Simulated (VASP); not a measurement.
# Si6C (R-3) in VASP: further runs, part 2 of 2

VASP 6.6.1.

## 3. Relaxation of shape and atoms at fixed volume, PBE (15.42 Å³/atom)

This run uses another cell than the first one, of 15.42 Å³/atom.

The input, INCAR:

```
SYSTEM = Si6C
ALGO = Normal
EDIFF = 1E-7
EDIFFG = -0.01
ENCUT = 600
GGA = PE
GGA_COMPAT = .FALSE.
IBRION = 2
ISIF = 4
ISMEAR = 0
LASPH = .TRUE.
LCHARG = .FALSE.
LREAL = .FALSE.
LWAVE = .FALSE.
NELM = 120
NELMIN = 4
NSW = 50
PREC = Accurate
SIGMA = 0.02
```

The input, KPOINTS:

```
k-points
0
G
  6 6 6
  0 0 0
```

The input, POSCAR:

```
Si6C
1.0
    4.6455110632      2.6820870628      2.8867904444
   -4.6455110632      2.6820870628      2.8867904444
    0.0000000000     -5.3641741257      2.8867904444
Si C
12 2
Direct
    0.3853121022      0.1359711719      0.0120735837
    0.6146878978      0.8640288281      0.9879264163
    0.6185830950      0.7415084369      0.3223919575
    0.3814169050      0.2584915631      0.6776080425
    0.0120735837      0.3853121022      0.1359711719
    0.9879264163      0.6146878978      0.8640288281
    0.3223919575      0.6185830950      0.7415084369
    0.6776080425      0.3814169050      0.2584915631
    0.1359711719      0.0120735837      0.3853121022
    0.8640288281      0.9879264163      0.6146878978
    0.2584915631      0.6776080425      0.3814169050
    0.7415084369      0.3223919575      0.6185830950
    0.9108784902      0.9108784902      0.9108784902
    0.0891215098      0.0891215098      0.0891215098
```

Potentials or basis: VASP PAW PBE potentials, release 64 (Si, C).

Run with:

```sh
$ cat potpaw_PBE.64/Si/POTCAR potpaw_PBE.64/C/POTCAR > POTCAR
$ mpirun -np 1 vasp_std > vasp.out
```

OUTCAR:

```text
SYSTEM = Si6C
   EDIFF = 1E-7
   EDIFFG = -0.01
   ENCUT = 600
   GGA = PE
   IBRION = 2
   ISIF = 4
   ISMEAR = 0
   LASPH = .TRUE.
   LREAL = .FALSE.
   NELM = 120
   NELMIN = 4
   NSW = 50
   PREC = Accurate

 ion  position               nearest neighbor table
   1  0.385  0.136  0.012-  14 1.93   8 2.28   4 2.28   2 2.34   9 3.06   5 3.06
   2  0.615  0.864  0.988-  13 1.93   7 2.28   3 2.28   1 2.34  10 3.06   6 3.06
   3  0.619  0.742  0.322-  11 2.26   8 2.26  10 2.28   2 2.28
   4  0.381  0.258  0.678-  12 2.26   7 2.26   9 2.28   1 2.28
   5  0.012  0.385  0.136-  14 1.93  11 2.28   8 2.28   6 2.34   9 3.06   1 3.06
   6  0.988  0.615  0.864-  13 1.93  12 2.28   7 2.28   5 2.34  10 3.06   2 3.06
   7  0.322  0.619  0.742-  11 2.26   4 2.26   2 2.28   6 2.28
   8  0.678  0.381  0.258-  12 2.26   3 2.26   1 2.28   5 2.28
   9  0.136  0.012  0.385-  14 1.93   4 2.28  11 2.28  10 2.34   1 3.06   5 3.06
[... 467 lines left out ...]

 E-fermi :   7.8021     XC(G=0): -10.3230

 val. band max:        7.7183523683   @ k =   0.0000   0.0000   0.0000
 cond. band min:       8.2474830176   @ k =   0.5000   0.5000  -0.0000
 fundamental gap:      0.5291306493
 Fermi energy:         7.8020930980

 k-point     1 :       0.0000    0.0000    0.0000
  band No.  band energies     occupation
      1      -7.7159      2.00000
      2      -4.3180      2.00000
      3      -4.0425      2.00000
      4      -1.8915      2.00000
      5      -1.8915      2.00000
      6      -1.8890      2.00000
[... 925 lines left out ...]
     35      10.6209      0.00000
     36      11.0740      0.00000

 [... further k-points ...]

------------------------ aborting loop because EDIFF is reached ----------------------------------------

  FORCE on cell =-STRESS in cart. coord.  units (eV):
  Direction    XX          YY          ZZ          XY          YZ          ZX
  --------------------------------------------------------------------------------------
  -------------------------------------------------------------------------------------
  Total       16.3547964     16.3547964     16.3654383     -0.0000000     -0.0000000      0.0000000
  in kB      121.4179354    121.4179354    121.4969413     -0.0000002     -0.0000000      0.0000000
  external PRESSURE =     121.4442707 kB  Pullay stress =       0.0000000 kB
[... 29 lines left out ...]
  FREE ENERGIE OF THE ION-ELECTRON SYSTEM (eV)
  ---------------------------------------------------
  free  energy   TOTEN  =       -80.0266247779 eV

  energy  without entropy=      -80.0266247779  energy(sigma->0) =      -80.02662478

 reached required accuracy - stopping structural energy minimisation
```

OSZICAR:

```text
N       E                     dE             d eps       ncg     rms          rms(c)
DAV:   1     0.168701526564E+03    0.16870E+03   -0.24968E+04  2880   0.149E+03
DAV:   2    -0.655915066750E+02   -0.23429E+03   -0.22687E+03  3552   0.204E+02
DAV:   3    -0.831293556197E+02   -0.17538E+02   -0.17234E+02  3620   0.503E+01
[... 77 lines left out ...]
DAV:   1    -0.800266188632E+02   -0.39213E-04   -0.44409E-03  2896   0.297E-01    0.304E-02
DAV:   2    -0.800266274726E+02   -0.86094E-05   -0.17150E-04  3792   0.625E-02    0.135E-02
DAV:   3    -0.800266251522E+02    0.23204E-05   -0.86506E-06  3528   0.137E-02    0.729E-03
DAV:   4    -0.800266247793E+02    0.37291E-06   -0.29352E-06  3560   0.752E-03    0.209E-03
DAV:   5    -0.800266247779E+02    0.14224E-08   -0.33719E-07  2752   0.307E-03
  10 F= -.80026625E+02 E0= -.80026625E+02  d E =-.451219E-04
```

Run time: 51 min. Hardware: 1 thread of Oxide Virtual Turin-like, shared host; peak memory 0.5 GiB.

Results:

| Quantity | Value |
| --- | --- |
| Free energy | -80.0266 eV |
| Energy gained by relaxing | 0.2 meV/atom |
| Ionic steps | 10 |
| Pressure after relaxing | 12.1 GPa |
| Largest force after relaxing | 0.007 eV/Å |
| Band gap on the k mesh | 0.53 eV (least direct gap 1.01 eV) |

Forces in eV/Å, atoms in the order of the input:
```
Si   0.000 -0.005  0.004
Si   0.000  0.005 -0.004
Si  -0.001 -0.003 -0.001
Si   0.001  0.003  0.001
Si   0.005  0.002  0.004
Si  -0.005 -0.002 -0.004
Si   0.004  0.000 -0.001
Si  -0.004  0.000  0.001
Si  -0.005  0.003  0.004
Si   0.005 -0.003 -0.004
Si   0.002 -0.003  0.001
Si  -0.002  0.003 -0.001
C    0.000  0.000  0.000
C    0.000  0.000  0.000
```

The path:
| step | energy change (eV) | largest force (eV/Å) | pressure (GPa) | volume (Å³) |
| --- | --- | --- | --- | --- |
| 1 | 0.0000 | 0.0952 | 12.29 | 215.81 |
| 2 | -0.0017 | 0.1479 | 12.19 | 215.81 |
| 3 | -0.0018 | 0.0953 | 12.21 | 215.81 |
| 4 | -0.0024 | 0.0296 | 12.17 | 215.81 |
| 5 | -0.0024 | 0.0274 | 12.17 | 215.81 |
| 6 | -0.0026 | 0.0190 | 12.16 | 215.81 |
| 7 | -0.0026 | 0.0187 | 12.16 | 215.81 |
| 8 | -0.0027 | 0.0132 | 12.16 | 215.81 |
| 9 | -0.0028 | 0.0170 | 12.15 | 215.81 |
| 10 | -0.0029 | 0.0067 | 12.14 | 215.81 |

Final structure:
```xyz
14
Lattice="4.6417 2.6799 2.8915 -4.6417 2.6799 2.8915 0.0000 -5.3598 2.8915" Properties=species:S:1:pos:R:3 pbc="T T T"
Si    1.1559    1.3319    1.5360
Si   -1.1559   -1.3319    7.1386
Si   -0.5697    1.9151    4.8737
Si    0.5697   -1.9151    3.8009
Si   -1.7314    0.3351    1.5360
Si    1.7314   -0.3351    7.1386
Si   -1.3737   -1.4509    4.8737
Si    1.3737    1.4509    3.8009
Si    0.5755   -1.6670    1.5360
Si   -0.5755    1.6670    7.1386
Si   -1.9433    0.4642    3.8009
Si    1.9433   -0.4642    4.8737
C     0.0000    0.0000    7.9014
C     0.0000    0.0000    0.7731
```

A k mesh can miss the band edges.
